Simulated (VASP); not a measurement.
# CaF2 (Fm-3m) in VASP: elastic constants with PBEsol

Aim: the elastic constants of CaF2 with PBEsol.

Program: VASP 6.6.1. These are calculated values, not measurements. Logs are shortened: lines on timing, memory, paths and dates and some standing lists are left out, and cuts for length are marked.

**1. The cell of the first run**

It takes space group Fm-3m (No. 225, cubic). Conventional cell: a = 5.462 Å, b = 5.462 Å, c = 5.462 Å, α = 90.00°, β = 90.00°, γ = 90.00°. Ca (site symmetry m-3m) has 8 F at 2.37 Å within 3.1 Å. Within 3.1 Å of F (site symmetry -43m) lie 4 Ca at 2.37 Å and 6 F at 2.73 Å.

**2. Elastic constants, PBEsol**

File INCAR:

```
SYSTEM = CaF2
ALGO = Normal
EDIFF = 1E-8
ENCUT = 600
GGA = PS
GGA_COMPAT = .FALSE.
IBRION = 6
ISIF = 3
ISMEAR = 1
LASPH = .TRUE.
LCHARG = .TRUE.
LREAL = .FALSE.
LWAVE = .FALSE.
NBANDS = 19
NELM = 120
NFREE = 2
NSW = 1
POTIM = 0.015
PREC = Accurate
SIGMA = 0.05
```

File KPOINTS:

```
k-points
0
G
  8 8 8
  0 0 0
```

File POSCAR:

```
CaF2
1.0
    0.0000000000      2.7310000000      2.7310000000
    2.7310000000      0.0000000000      2.7310000000
    2.7310000000      2.7310000000      0.0000000000
Ca F
1 2
Direct
    0.0000000000      0.0000000000      0.0000000000
    0.2500000000      0.2500000000      0.2500000000
    0.7500000000      0.7500000000      0.7500000000
```

Potentials or basis: VASP PAW PBE potentials, release 64 (Ca_sv, F).

Command:

```
$ cat potpaw_PBE.64/Ca_sv/POTCAR potpaw_PBE.64/F/POTCAR > POTCAR
$ mpirun -np 1 vasp_std > vasp.out
```

OUTCAR:

```text
SYSTEM = CaF2
   EDIFF = 1E-8
   ENCUT = 600
   GGA = PS
   IBRION = 6
   ISIF = 3
   ISMEAR = 1
   LASPH = .TRUE.
   LREAL = .FALSE.
   NELM = 120
   NFREE = 2
   NSW = 1
   POTIM = 0.015
   PREC = Accurate

 ion  position               nearest neighbor table
   1  0.000  0.000  0.000-   3 2.37   3 2.37   3 2.37   2 2.37   3 2.37   2 2.37   2 2.37   2 2.37

   2  0.250  0.250  0.250-   1 2.37   1 2.37   1 2.37   1 2.37
   3  0.750  0.750  0.750-   1 2.37   1 2.37   1 2.37   1 2.37

  LATTYP: Found a face centered cubic cell.
 ALAT       =     5.4620000000

  Lattice vectors:

 A1 = (   0.0000000000,   2.7310000000,   2.7310000000)
 A2 = (   2.7310000000,   0.0000000000,   2.7310000000)
 A3 = (   2.7310000000,   2.7310000000,   0.0000000000)

Analysis of symmetry for initial positions (statically):
=====================================================================
 Subroutine PRICEL returns:
 Original cell was already a primitive cell.

 Routine SETGRP: Setting up the symmetry group for a
 face centered cubic supercell.

 Subroutine GETGRP returns: Found 48 space group operations
 (whereof 48 operations were pure point group operations)
 out of a pool of 48 trial point group operations.

The static configuration has the point symmetry O_h .

Analysis of symmetry for dynamics (positions and initial velocities):
=====================================================================
 Subroutine PRICEL returns:
 Original cell was already a primitive cell.

 Routine SETGRP: Setting up the symmetry group for a
 face centered cubic supercell.

 Subroutine GETGRP returns: Found 48 space group operations
 (whereof 48 operations were pure point group operations)
 out of a pool of 48 trial point group operations.

[... 358 lines left out ...]
      2     -20.9077      2.00000
      3     -20.1179      2.00000
      4     -17.9208      2.00000
      5     -17.9200      2.00000
      6     -17.9196      2.00000
[... 505 lines left out ...]
      6     -17.4955      2.00000
[... 11 lines left out ...]
     18      11.3124      0.00000
     19      12.9626      0.00000

 [... further k-points ...]

------------------------ aborting loop because EDIFF is reached ----------------------------------------

  FORCE on cell =-STRESS in cart. coord.  units (eV):
  Direction    XX          YY          ZZ          XY          YZ          ZX
  --------------------------------------------------------------------------------------
  -------------------------------------------------------------------------------------
  Total       -0.4289622     -0.4301740     -0.4301740      0.0000000      0.0336455      0.0000000
  in kB      -16.8707558    -16.9184134    -16.9184134      0.0000000      1.3232505      0.0000000
  external PRESSURE =     -16.9025275 kB  Pullay stress =       0.0000000 kB
[... 18 lines left out ...]
  FREE ENERGIE OF THE ION-ELECTRON SYSTEM (eV)
  ---------------------------------------------------
  free  energy   TOTEN  =       -17.9019588278 eV

  energy  without entropy=      -17.9020886410  energy(sigma->0) =      -17.90200210

 INTERNAL STRAIN TENSORS FROM STRAINED CELLS
 ============================================

 INTERNAL STRAIN TENSOR FOR ION    1 for displacements in x,y,z  (eV/Angst):
          X           Y           Z          XY          YZ          ZX
  --------------------------------------------------------------------------------
  x     0.00000     0.00000    -0.00000    -0.00000    -0.00000    -0.00000
  y     0.00000     0.00000     0.00000     0.00000    -0.00000     0.00000
  z    -0.00000     0.00000    -0.00000     0.00000     0.00000     0.00000

 INTERNAL STRAIN TENSORS FROM DISPLACED ATOMS
 ============================================

 INTERNAL STRAIN TENSOR FOR ION    1 for displacements in x,y,z  (eV/Angst):
          X           Y           Z          XY          YZ          ZX
  --------------------------------------------------------------------------------
  x     0.00000     0.00000     0.00000     0.00000     0.00000     0.00000
  y     0.00000     0.00000     0.00000     0.00000     0.00000     0.00000
  z     0.00000     0.00000     0.00000     0.00000     0.00000     0.00000

 INTERNAL STRAIN TENSOR FOR ION    3 for displacements in x,y,z  (eV/Angst):
          X           Y           Z          XY          YZ          ZX
  --------------------------------------------------------------------------------
  x     0.00000    -0.00000    -0.00000     0.00000     2.23977     0.00000
  y    -0.00000     0.00000    -0.00000     0.00000     0.00000     2.23977
  z    -0.00000    -0.00000     0.00000     2.23977     0.00000     0.00000

 Eigenvectors and eigenvalues of the dynamical matrix
 ----------------------------------------------------

   1 f  =    9.278134 THz    58.296234 2PiTHz  309.485229 cm-1    38.371261 meV
             X         Y         Z           dx          dy          dz
      0.000000  0.000000  0.000000     0.000000   -0.000000    0.000000
      1.365500  1.365500  1.365500     0.000000   -0.000000   -0.707107
      4.096500  4.096500  4.096500    -0.000000    0.000000    0.707107
[... 43 lines left out ...]
   9 f/i=    0.005304 THz     0.033328 2PiTHz    0.176932 cm-1     0.021937 meV
             X         Y         Z           dx          dy          dz
      0.000000  0.000000  0.000000    -0.130718   -0.495854    0.499640
      1.365500  1.365500  1.365500    -0.090131   -0.341896    0.344506
      4.096500  4.096500  4.096500    -0.090131   -0.341896    0.344506

--------------------------------------------------------------------------------------------------------

 ELASTIC MODULI CONTR FROM IONIC RELAXATION (kBar)
 Direction    XX          YY          ZZ          XY          YZ          ZX
 --------------------------------------------------------------------------------
 XX          -0.0000     -0.0000     -0.0000      0.0000     -0.0000      0.0000
 YY          -0.0000     -0.0000     -0.0000      0.0000      0.0000     -0.0000
 ZZ          -0.0000     -0.0000     -0.0000     -0.0000      0.0000      0.0000
 XY           0.0000      0.0000     -0.0000    -58.9691      0.0000     -0.0000
 YZ          -0.0000      0.0000      0.0000      0.0000    -58.9691      0.0000
 ZX           0.0000     -0.0000      0.0000     -0.0000      0.0000    -58.9691
 --------------------------------------------------------------------------------

 TOTAL ELASTIC MODULI (kBar)
 Direction    XX          YY          ZZ          XY          YZ          ZX
 --------------------------------------------------------------------------------
 XX        1571.5641    421.5144    421.5144      0.0000     -0.0000      0.0000
 YY         421.5144   1571.5641    421.5144      0.0000      0.0000     -0.0000
 ZZ         421.5144    421.5144   1571.5641      0.0000      0.0000      0.0000
 XY           0.0000      0.0000      0.0000    311.6360      0.0000     -0.0000
 YZ          -0.0000      0.0000      0.0000      0.0000    311.6360      0.0000
 ZX           0.0000     -0.0000      0.0000     -0.0000      0.0000    311.6360
 --------------------------------------------------------------------------------
```

OSZICAR:

```text
N       E                     dE             d eps       ncg     rms          rms(c)
DAV:   1     0.225306312030E+03    0.22531E+03   -0.14609E+04  1102   0.143E+03
DAV:   2    -0.657396271213E+01   -0.23188E+03   -0.22425E+03  1312   0.365E+02
DAV:   3    -0.185672257577E+02   -0.11993E+02   -0.11931E+02  1274   0.879E+01
DAV:   4    -0.189822322210E+02   -0.41501E+00   -0.41374E+00  1728   0.127E+01
[... 206 lines left out ...]
DAV:   5    -0.179019589459E+02   -0.47181E-05   -0.43393E-05  3979   0.477E-02    0.963E-03
DAV:   6    -0.179019589922E+02   -0.46306E-07   -0.12012E-06  4221   0.121E-02    0.444E-03
DAV:   7    -0.179019588055E+02    0.18673E-06   -0.10996E-06  4042   0.112E-02    0.994E-04
DAV:   8    -0.179019588274E+02   -0.21843E-07   -0.25144E-07  4098   0.424E-03    0.727E-04
DAV:   9    -0.179019588278E+02   -0.40291E-09   -0.58922E-09  2246   0.738E-04
  17 F= -.17901959E+02 E0= -.17902002E+02  d E =0.129813E-03
```

stdout:

```text
POSCAR found type information on POSCAR CaF
 POSCAR found :  2 types and       3 ions
 scaLAPACK will be used
 -----------------------------------------------------------------------------
|                                                                             |
|                                                                             |
|     You enforced a specific xc type in the INCAR file but a different       |
|     I HOPE YOU KNOW WHAT YOU ARE DOING!                                     |
[... 32 lines left out ...]
 Finite differences progress:
 bond charge predicted
 Finite differences progress:
 bond charge predicted
 Finite differences progress:
 bond charge predicted
 Finite differences progress:
 bond charge predicted
 Finite differences progress:
 bond charge predicted
 Finite differences progress:
 bond charge predicted
 Finite differences progress:
```

Wall time 18 min (1 thread of Oxide Virtual Turin-like, shared host); peak memory 0.34 GiB.

What came out:

```yaml
Elastic_constants_C11_C12_C44: 155, 40, 31 GPa
Voigt_bulk_modulus: 79 GPa
Highest_phonon_frequency_at_Γ_LO-TO_splitting_left_out: 309 cm⁻¹
```

Phonon frequencies in cm⁻¹ (negative: imaginary):
| q point | frequencies |
| --- | --- |
| (0.000, 0.000, 0.000) | 0 0 0 241 241 241 309 309 309 |

Elastic tensor in Voigt notation (GPa, in the Cartesian axes of the cell as first typed):
```
155  40  40   0   0   0
 40 155  40   0   0   0
 40  40 155   0   0   0
  0   0   0  31   0   0
  0   0   0   0  31   0
  0   0   0   0   0  31
```

Clamped-ion elastic tensor (GPa):
```
155  40  40   0   0   0
 40 155  40   0   0   0
 40  40 155   0   0   0
  0   0   0  37   0   0
  0   0   0   0  37   0
  0   0   0   0   0  37
```

Note on the elastic constants: the cell is under a tension of 1.7 GPa (a pressure of −1.7 GPa), the mean of the first three numbers on the first "in kB" line of OUTCAR. That line isn't among those quoted here. By the convention of its IBRION = 6 tables, VASP leaves the pressure out of the nine constants of the upper-left block (C11, C12, …, C33). The slopes of stress against strain, which give the moduli and decide stability, include it. So 1.7 GPa was taken from those nine, and the others, such as C44, are unchanged. That makes C11 155 GPa in place of 157, and the Voigt bulk modulus 79 GPa in place of 80. The table in the OUTCAR excerpt is as VASP printed it.

Caveat: the cell is under stress, which shifts elastic constants; the PAW data sets were made with another functional, which shifts forces and pressure a little.
